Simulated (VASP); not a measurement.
A run of VASP 6.6.1 is set up as follows.

File INCAR:

```
SYSTEM = ZrH2
PREC = Accurate ; ENCUT = 520
EDIFF = 1E-6 ; ISMEAR = 1
SIGMA = 0.1 ; LREAL = .False.
LASPH = .True. ; NELM = 80
ALGO = Normal ; ISIF = 2
LWAVE = .False. ; LCHARG = .True.
GGA = PS ; LELF = .True.
LVHAR = .True. ; NBANDS = 14
```

KPOINTS

```
regular mesh
0
Gamma
  7 7 7
  0 0 0
```

File POSCAR:

```
ZrH2
1.0
   -0.0091000000      2.3863200000      2.4276100000
    2.3379500000      0.0316300000      2.3868800000
    2.3822100000      2.3898500000     -0.0126300000
Zr H
1 2
Direct
    0.0100763903      0.9978970800      0.9863677981
    0.7571800000      0.7451600000      0.7542700000
    0.2512000000      0.2591500000      0.2347700000
```

Potentials or basis: VASP PAW PBE potentials, release 64 (Zr_sv, H).

Command:

```bash
$ cat potpaw_PBE.64/Zr_sv/POTCAR potpaw_PBE.64/H/POTCAR > POTCAR
$ mpirun -np 1 vasp_std > vasp.out
```

**Question.** Predict the band gap on the k mesh.

**Answer.** Zero (bands 7 and 8 overlap by 0.45 eV).

**Question.** Estimate the largest force.

**Answer.** 0.334 eV/Å.

Stress tensor (GPa, compression positive):
```
-0.36 -0.61  1.99
-0.61 -0.28 -0.22
 1.99 -0.22  0.59
```

Caveat: the PAW data sets were made with another functional, which shifts forces and pressure a little.

Cost: the PBEsol single point behind this (3 atoms in its input) took 50 s (wall time) on one MPI rank of Intel Xeon Platinum 8488C (Sapphire Rapids). The host was shared, so the time is rough.
